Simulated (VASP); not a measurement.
A run of VASP 6.6.1 is set up as follows.

File INCAR:

```
SYSTEM = Li8HCl8
PREC     = Accurate       ! precision mode
ENCUT    = 520            ! plane-wave cutoff, eV
EDIFF    = 1E-6           ! SCF threshold, eV
ISMEAR   = -1             ! smearing method
SIGMA    = 0.05           ! smearing width, eV
LREAL    = Auto         
LASPH    = .True.         ! aspherical terms in the spheres
NELM     = 150            ! most SCF steps
ALGO     = Normal         ! electronic algorithm
ISIF     = 2              ! what is computed and relaxed
LWAVE    = .False.        ! write WAVECAR
LCHARG   = .True.         ! write CHGCAR
ISPIN    = 2              ! spin polarisation
MAGMOM   = 0.091 0 0.091 0.091 0.091 0.091 0 0 0 0.091 0.091 0.091 0.091 0.091 0 0 0.091 ! initial moments
LORBIT   = 11             ! projections on sites
GGA      = PS             ! functional
LELF     = .True.         ! ELF
LVHAR    = .True.       
NBANDS   = 58             ! bands
NELECT   = 75.0
```

Contents of KPOINTS:

```
Automatic mesh
0
Gamma
  2 2 2
  0.5 0.5 0.5
```

The input POSCAR:

```
Li8HCl8
1.0
    0.0000000000      5.0663550000      5.0663550000
    5.0663550000      0.0000000000      5.0663550000
    5.0663550000      5.0663550000      0.0000000000
Cl Li H
8 8 1
Direct
    0.7828380000      0.2147150000      0.2379070000
    0.2322970000      0.7415300000      0.7725320000
    0.2589400000      0.7441920000      0.2475720000
    0.7596110000      0.2639270000      0.7431580000
    0.2444280000      0.2758490000      0.7307970000
    0.7771210000      0.7704320000      0.2552400000
    0.2690120000      0.2343380000      0.2590380000
    0.7790990000      0.7226030000      0.7517960000
    0.9759210000      0.0242430000      0.9893790000
    0.4968550000      0.5146510000      0.4997050000
    0.9680320000      0.0141420000      0.5250960000
    0.4918010000      0.4979240000      0.0336200000
    0.0088230000      0.5036640000      0.9939010000
    0.4986890000      0.0052030000      0.4881260000
    0.4912180000      0.0003820000      0.0273340000
    0.9959570000      0.5204440000      0.5015820000
    0.6285010000      0.3915790000      0.3631470000
```

Potentials or basis: VASP PAW PBE potentials, release 64 (Cl, Li_sv, H).

Run with:

```sh
$ cat potpaw_PBE.64/Cl/POTCAR potpaw_PBE.64/Li_sv/POTCAR potpaw_PBE.64/H/POTCAR > POTCAR
$ mpirun -np 1 vasp_std > vasp.out
```

Q: Estimate the site moments.

A: Cl +0.02, -0.39, -0.02, +0.01, +0.03, +0.22, -0.09, -0.04; Li +0.00, -0.00 (each value once); H -0.00 μB.

Q: Predict the largest force.

A: 7.007 eV/Å.

Q: Estimate the net moment.

A: -0.35 μB per cell.

Forces on the atoms (eV/Å):
```
Cl   4.398 -0.092  0.323
Cl   0.001 -0.007  0.268
Cl   0.262 -0.040  0.026
Cl   0.241 -0.368 -0.108
Cl  -0.058  0.167  0.057
Cl  -0.384 -0.235 -0.499
Cl   0.315 -0.359 -0.158
Cl   0.406 -0.121 -0.102
Li  -0.902  0.122  0.425
Li   3.934  0.251 -0.028
Li  -0.321  0.162  0.164
Li  -0.409 -0.177  0.119
Li   0.111  0.325 -0.268
Li   0.255  0.394 -0.213
Li  -0.360 -0.119  0.128
Li  -0.484  0.026 -0.042
H   -7.006  0.072 -0.092
```

Caveat: the k points lie up to 0.54 Å⁻¹ apart; the cell carries a net charge on a neutralising background, which shifts energy and pressure; the PAW data sets were made with another functional, which shifts forces and pressure a little.

Cost: the PBEsol single point behind this (17 atoms in its input) needed 30 min of wall time on one MPI rank of Intel Xeon 6975P-C (Granite Rapids). The host was shared with other jobs, which can slow a run.
